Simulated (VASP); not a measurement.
# Au (Pm-3m) in VASP: single point with PBEsol+D3(BJ)

Aim: the single point of Au with PBEsol+D3(BJ).

All numbers are computed with VASP 6.6.1; they aren't measurements. Logs are shortened: lines on timing, memory, paths and dates and some standing lists are left out, and cuts for length are marked.

## Step 1: The cell of the first run

The structure is cubic, space group Pm-3m (No. 221). The conventional cell has a = 5.473 Å, b = 5.473 Å, c = 5.473 Å, α = 90.00°, β = 90.00°, γ = 90.00°.

This isn't the form of Au at room conditions, which is fcc.

## Step 2: Single point, PBEsol+D3(BJ)

INCAR reads:

```
SYSTEM = Au
ALGO = Normal
EDIFF = 1E-6
ENCUT = 500
GGA = PS
GGA_COMPAT = .FALSE.
ISIF = 2
ISMEAR = 1
IVDW = 12
LASPH = .TRUE.
LCHARG = .FALSE.
LREAL = .FALSE.
LWAVE = .FALSE.
NBANDS = 12
NELM = 120
PREC = Accurate
SIGMA = 0.02
```

KPOINTS reads:

```
k-points
0
G
  4 4 4
  0 0 0
```

POSCAR reads:

```
Au
1.0
    5.4725400000      0.0000000000      0.0000000000
    0.0000000000      5.4725400000      0.0000000000
    0.0000000000      0.0000000000      5.4725400000
Au
1
Direct
    0.0000000000      0.0000000000      0.0000000000
```

Potentials or basis: VASP PAW PBE potentials, release 64 (Au).

Command:

```bash
cat potpaw_PBE.64/Au/POTCAR > POTCAR
mpirun -np 1 vasp_std > vasp.out
```

OUTCAR:

```text
SYSTEM = Au
   EDIFF = 1E-6
   ENCUT = 500
   GGA = PS
   ISIF = 2
   ISMEAR = 1
   IVDW = 12
   LASPH = .TRUE.
   LREAL = .FALSE.
   NELM = 120
   PREC = Accurate
 IVDW          = 12

 ion  position               nearest neighbor table
   1  0.000  0.000  0.000-

  LATTYP: Found a simple cubic cell.
 ALAT       =     5.4725400000

  Lattice vectors:

 A1 = (   5.4725400000,   0.0000000000,   0.0000000000)
 A2 = (   0.0000000000,   5.4725400000,   0.0000000000)
 A3 = (   0.0000000000,   0.0000000000,   5.4725400000)

Analysis of symmetry for initial positions (statically):
=====================================================================
 Subroutine PRICEL returns:
 Original cell was already a primitive cell.

 Routine SETGRP: Setting up the symmetry group for a
 simple cubic supercell.

 Subroutine GETGRP returns: Found 48 space group operations
 (whereof 48 operations were pure point group operations)
 out of a pool of 48 trial point group operations.

The static configuration has the point symmetry O_h .

Analysis of symmetry for dynamics (positions and initial velocities):
=====================================================================
 Subroutine PRICEL returns:
 Original cell was already a primitive cell.

 Routine SETGRP: Setting up the symmetry group for a
 simple cubic supercell.

 Subroutine GETGRP returns: Found 48 space group operations
 (whereof 48 operations were pure point group operations)
 out of a pool of 48 trial point group operations.

The dynamic configuration has the point symmetry O_h .

 Subroutine INISYM returns: Found 48 space group operations
 (whereof 48 operations are pure point group operations),
 and found     1 'primitive' translations

----------------------------------------------------------------------------------------

                                     Primitive cell

  volume of cell :     163.8954

  direct lattice vectors                    reciprocal lattice vectors
     5.472540000  0.000000000  0.000000000     0.182730505  0.000000000  0.000000000
     0.000000000  5.472540000  0.000000000     0.000000000  0.182730505  0.000000000
     0.000000000  0.000000000  5.472540000     0.000000000  0.000000000  0.182730505

  length of vectors
     5.472540000  5.472540000  5.472540000     0.182730505  0.182730505  0.182730505

  position of ions in fractional coordinates (direct lattice)
     0.000000000  0.000000000  0.000000000

  ion indices of the primitive-cell ions
   primitive index   ion index
                 1           1

----------------------------------------------------------------------------------------

 KPOINTS: k-points

Automatic generation of k-mesh.
 Grid dimensions read from file:
 generate k-points for:    4    4    4

 Generating k-lattice:

  Cartesian coordinates                     Fractional coordinates (reciprocal lattice)
     0.045682626  0.000000000  0.000000000     0.250000000  0.000000000  0.000000000
     0.000000000  0.045682626  0.000000000     0.000000000  0.250000000  0.000000000
     0.000000000  0.000000000  0.045682626     0.000000000  0.000000000  0.250000000

  Length of vectors
     0.045682626  0.045682626  0.045682626

  Shift w.r.t. Gamma in fractional coordinates (k-lattice)
     0.000000000  0.000000000  0.000000000

 Subroutine IBZKPT returns following result:
 ===========================================

 Found     10 irreducible k-points:

 Following reciprocal coordinates:
            Coordinates               Weight
  0.000000  0.000000  0.000000      1.000000
  0.250000  0.000000  0.000000      6.000000
  0.500000  0.000000  0.000000      3.000000
  0.250000  0.250000  0.000000     12.000000
  0.500000  0.250000  0.000000     12.000000
  0.500000  0.500000  0.000000      3.000000
  0.250000  0.250000  0.250000      8.000000
  0.500000  0.250000  0.250000     12.000000
  0.500000  0.500000  0.250000      6.000000
  0.500000  0.500000  0.500000      1.000000
   k-points           NKPTS =     10   k-points in BZ     NKDIM =     10   number of bands    NBANDS=     12
   number of dos      NEDOS =    301   number of ions     NIONS =      1
   total plane-waves  NPLWV =  64000
   dimension x,y,z NGX =    40 NGY =   40 NGZ =   40
   dimension x,y,z NGXF=    80 NGYF=   80 NGZF=   80
   ions per type =               1
   NGX,Y,Z   is equivalent  to a cutoff of  12.15, 12.15, 12.15 a.u.
   NGXF,Y,Z  is equivalent  to a cutoff of  24.30, 24.30, 24.30 a.u.
 SYSTEM =  Au
   PREC   = accura    normal or accurate (medium, high low for compatibility)
   ISTART =      0    job   : 0-new  1-cont  2-samecut
   ICHARG =      2    charge: 1-file 2-atom 10-const
   ISPIN  =      1    spin polarized calculation?
   LNONCOLLINEAR =      F non collinear calculations
   LSORBIT =      F    spin-orbit coupling
   LASPH  =      T    aspherical Exc in radial PAW
   ENCUT  =  500.0 eV  36.75 Ry    6.06 a.u.   9.98  9.98  9.98*2*pi/ulx,y,z
   NELM   =    120;   NELMIN=  2; NELMDL= -5     # of ELM steps
   EDIFF  = 0.1E-05   stopping-criterion for ELM
   LREAL  =      F    real-space projection
   EDIFFG = 0.1E-04   stopping-criterion for IOM
   NSW    =      0    number of steps for IOM
   IBRION =     -1    ionic relax: 0-MD 1-quasi-New 2-CG
   NFREE  =      0    steps in history (QN), initial steepest desc. (CG)
   ISIF   =      2    stress and relaxation
   ISYM   =      2    0-nonsym 1-usesym 2-fastsym
   POTIM  = 0.5000    time-step for ionic-motion
   TEBEG  =    0.0;   TEEND  =   0.0 temperature during run
   PSTRESS=    0.0 pullay stress
   NELECT =      11.0000    total number of electrons
   NUPDOWN=      -1.0000    fix difference up-down
   EMIN   =  10.00;   EMAX   =-10.00  energy-range for DOS
   EFERMI =   0.00;   METHOD = LEGACY
   ISMEAR =     1;   SIGMA  =   0.02  broadening in eV -4-tet -1-fermi 0-gaus
   EFERMI_NEDOS =   21; number of points for ismear=-14 and -15
   IALGO  =     38    algorithm
   IMIX   =      4    mixing-type and parameters
     AMIX     =   0.40;   BMIX     =  1.00
     AMIX_MAG =   1.60;   BMIX_MAG =  1.00
  volume/ion in A,a.u.               =     163.90      1106.02
  Fermi-wavevector in a.u.,A,eV,Ry     =   0.665299  1.257233  6.022246  0.442623
  Thomas-Fermi vector in A             =   1.739251
   LORBIT       =      0    0 simple, 1 ext, 2 COOP (PROOUT), +10 PAW based schemes
   GGA     = PS    functional components
   LHFCALC =     F    Hartree Fock is set to
   AEXX    =    0.0000 exact exchange contribution
   IVDW    =    12    specifies the selected vdW correction
   LEPSILON=     F    determine dielectric tensor
   LRPA    =     F    only Hartree local field effects (RPA)
 non-spin polarized calculation
 Methfessel and Paxton  Order N= 1 SIGMA  =   0.02
  energy-cutoff  :      500.00
  volume of cell :      163.90
 maximum number of plane-waves:      4224
 NGX is ok and might be reduce to    40
   NGX = 19   NGY = 19   NGZ = 19

 number of electron      10.9999995 magnetization

 Free energy of the ion-electron system (eV)
  ---------------------------------------------------
  ext. energy  EPLUGINS =         0.00000000
  ---------------------------------------------------
  free energy    TOTEN  =        -0.13522821 eV

  energy without entropy =       -0.13482555  energy(sigma->0) =       -0.13509399

 E-fermi :  -4.4131     XC(G=0):  -3.3439

 val. band max:       -4.4298902850   @ k =   0.2500   0.2500   0.2500
 cond. band min:      -4.4044379510   @ k =   0.5000   0.2500   0.0000
 fundamental gap:      0.0254523340
 Fermi energy:        -4.4131475322

 k-point     1 :       0.0000    0.0000    0.0000
  band No.  band energies     occupation
      1      -5.5796      2.00000
      2      -5.5796      2.00000
      3      -5.5319      2.00000
      4      -5.5319      2.00000
      5      -5.5319      2.00000
      6      -4.7609      2.00000
      7       1.8513      0.00000
      8       1.8513      0.00000
      9       1.8513      0.00000
     10       1.9694      0.00000
     11       4.3106      0.00000
     12       4.3106      0.00000

 k-point     2 :       0.2500    0.0000    0.0000
  band No.  band energies     occupation
      1      -5.5784      2.00000
      2      -5.5608      2.00000
      3      -5.5383      2.00000
      4      -5.5383      2.00000
      5      -5.5313      2.00000
      6      -4.6442      2.00000
      7       0.3649      0.00000
      8       2.0220      0.00000
      9       2.0220      0.00000
     10       2.8535      0.00000
     11       4.5835      0.00000
     12       5.4000      0.00000

 k-point     3 :       0.5000    0.0000    0.0000
  band No.  band energies     occupation
      1      -5.5772      2.00000
      2      -5.5448      2.00000
      3      -5.5448      2.00000
      4      -5.5442      2.00000
      5      -5.5308      2.00000
      6      -4.5058      2.00000
      7      -0.3603      0.00000
      8       2.2268      0.00000
      9       2.2268      0.00000
     10       3.4001      0.00000
     11       4.5818      0.00000
     12       5.1971      0.00000
[... 76 lines left out ...]
 k-point     9 :       0.5000    0.5000    0.2500
  band No.  band energies     occupation
      1      -5.5610      2.00000
      2      -5.5516      2.00000
      3      -5.5516      2.00000
      4      -5.5368      2.00000
      5      -5.5141      2.00000
      6      -4.1941     -0.00000
      7       0.4056      0.00000
      8       0.4056      0.00000
      9       1.3940      0.00000
     10       2.6721      0.00000
     11       4.2304      0.00000
     12       4.2304      0.00000

 k-point    10 :       0.5000    0.5000    0.5000
  band No.  band energies     occupation
      1      -5.5598      2.00000
      2      -5.5598      2.00000
      3      -5.5598      2.00000
      4      -5.5138      2.00000
      5      -5.5138      2.00000
      6      -4.0880     -0.00000
      7       0.6768      0.00000
      8       0.6768      0.00000
      9       0.6768      0.00000
     10       3.3702      0.00000
     11       3.3702      0.00000
     12       3.3702      0.00000

------------------------ aborting loop because EDIFF is reached ----------------------------------------

 Edisp (eV)   -0.05589

 E8    (eV) :    -0.0370

  FORCE on cell =-STRESS in cart. coord.  units (eV):
  Direction    XX          YY          ZZ          XY          YZ          ZX
  --------------------------------------------------------------------------------------
  -------------------------------------------------------------------------------------
  Total      -0.38538    -0.38538    -0.38538     0.00000     0.00000    -0.00000
  in kB      -3.76729    -3.76729    -3.76729     0.00000     0.00000    -0.00000
  external pressure =       -3.77 kB  Pullay stress =        0.00 kB

 VOLUME and BASIS-vectors are now :
 -----------------------------------------------------------------------------
  energy-cutoff  :      500.00
  volume of cell :      163.90
      direct lattice vectors                 reciprocal lattice vectors
     5.472540000  0.000000000  0.000000000     0.182730505  0.000000000  0.000000000
     0.000000000  5.472540000  0.000000000     0.000000000  0.182730505  0.000000000
     0.000000000  0.000000000  5.472540000     0.000000000  0.000000000  0.182730505

 POSITION                                       TOTAL-FORCE (eV/Angst)
 -----------------------------------------------------------------------------------
      0.00000      0.00000      0.00000         0.000000      0.000000      0.000000
 -----------------------------------------------------------------------------------
    total drift:                               -0.000000     -0.000000     -0.000000

  FREE ENERGIE OF THE ION-ELECTRON SYSTEM (eV)
  ---------------------------------------------------
  free  energy   TOTEN  =        -0.1911205939 eV

  energy  without entropy=       -0.1907179268  energy(sigma->0) =       -0.19098637
```

It took 16 s on 1 thread of AMD EPYC 7R43 (Zen 3), shared host; peak memory 0.2 GiB.

Results:

```yaml
Free_energy: -0.1911 eV
Pressure: -0.4 GPa
Band_gap_on_the_k_mesh: zero (an odd number of electrons rules out a gap without spin polarisation)
Dispersion_energy_per_atom: -0.056 eV
```

Levels at points of the mesh, in eV from the Fermi level:
```csv
k point,band 1,band 2,band 3,band 4,band 5,band 6,band 7,band 8,band 9,band 10
"(0.00, 0.00, 0.00)",-1.17,-1.17,-1.12,-1.12,-1.12,-0.35,6.26,6.26,6.26,6.38
"(0.50, 0.00, 0.00)",-1.16,-1.13,-1.13,-1.13,-1.12,-0.09,4.05,6.64,6.64,7.81
"(0.50, 0.50, 0.00)",-1.15,-1.15,-1.13,-1.13,-1.10,0.13,4.61,4.61,6.79,6.97
"(0.50, 0.50, 0.50)",-1.15,-1.15,-1.15,-1.10,-1.10,0.33,5.09,5.09,5.09,7.78
```

Caveat: three body term missing; the PAW data sets were made with another functional, which shifts forces and pressure a little; spin-orbit coupling is left out, which moves the levels of the heavy elements.
